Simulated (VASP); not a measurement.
# Fe: single point with r2SCAN

Fe:

```
CELL_PARAMETERS angstrom
0.00000 2.43763 2.43763
2.43763 0.00000 2.43763
2.43763 2.43763 0.00000
ATOMIC_POSITIONS crystal
Fe 0.12500 0.12500 0.12500
Fe 0.87500 0.87500 0.87500
```

This cell differs from its parent crystal: volume scaled by 1.04.

```json
{
 "Program": "VASP 6.6.1",
 "Task": "single point",
 "Functional": "r2SCAN",
 "Potentials or basis": "VASP PAW PBE potentials, release 64 (Fe)",
 "Cutoff": "520 eV",
 "k mesh": "13 × 13 × 13",
 "Occupations": "fermi-dirac, width 0.1 eV",
 "Spin": "no spin polarisation",
 "Dipole correction": "no",
 "Further INCAR settings": "ALGO = Normal; EDIFF = 1e-06; NBANDS = 15"
}
```

* Pressure: -6.9 GPa
* Band gap on the k mesh: zero (band 8 reaches 3.91 eV, above the bottom of band 9 at 3.10 eV)

Levels at points of the mesh, in eV from the Fermi level:
```
           k point  band 6  band 7  band 8  band 9  band 10  band 11
(0.00, 0.00, 0.00)   -2.62   -0.38   -0.38   -0.38     1.26     1.26
```

It took 100 s on 1 thread of Intel(R) Xeon(R) 6975P-C (Granite Rapids) (shared host), peak memory 0.17 GiB.

Caveat: the PAW data sets were made with another functional, which shifts forces and pressure a little; the run has no spin polarisation. Spin polarisation is off, so any magnetic state and its effect on volume and gap are missing.
